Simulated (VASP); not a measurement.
Si3B, 4 atoms in the cell. Symmetry: P-4m2, No. 115, tetragonal system. The conventional cell has a = 3.457 Å, b = 3.457 Å, c = 5.376 Å, α = 90.00°, β = 90.00°, γ = 90.00°. Si (site symmetry 2mm) has 2 B at 2.02 Å and 2 Si at 2.39 Å within 2.7 Å. Within 3.2 Å of Si (site symmetry -4m2) lie 4 Si at 2.39 Å. B (site symmetry -4m2) has 4 Si at 2.02 Å within 2.7 Å. 

```yaml
Program: VASP 6.6.1
Task: single point
Functional: PBE
Potentials_or_basis: VASP PAW PBE potentials, release 64 (Si, B)
Cutoff: 500 eV
k_mesh: 6 × 6 × 4
Occupations: gaussian, width 0.1 eV
Spin: no spin polarisation
Dipole_correction: no
Further_INCAR_settings: ALGO = Normal; EDIFF = 1e-06; NBANDS = 16
```

Potentials or basis: VASP PAW PBE potentials, release 64 (Si, B).

Run with:

```sh
$ cat potpaw_PBE.64/Si/POTCAR potpaw_PBE.64/B/POTCAR > POTCAR
$ mpirun -np 1 vasp_std > vasp.out
```

Hardware: 1 thread of Intel Xeon 8481C, on a shared host.

Estimate the wall time of this run.

Wall time 22 s on 1 thread of Intel Xeon 8481C, with other jobs on the host, peak memory 0.18 GiB. Counts: scf iterations 14, k points 30.
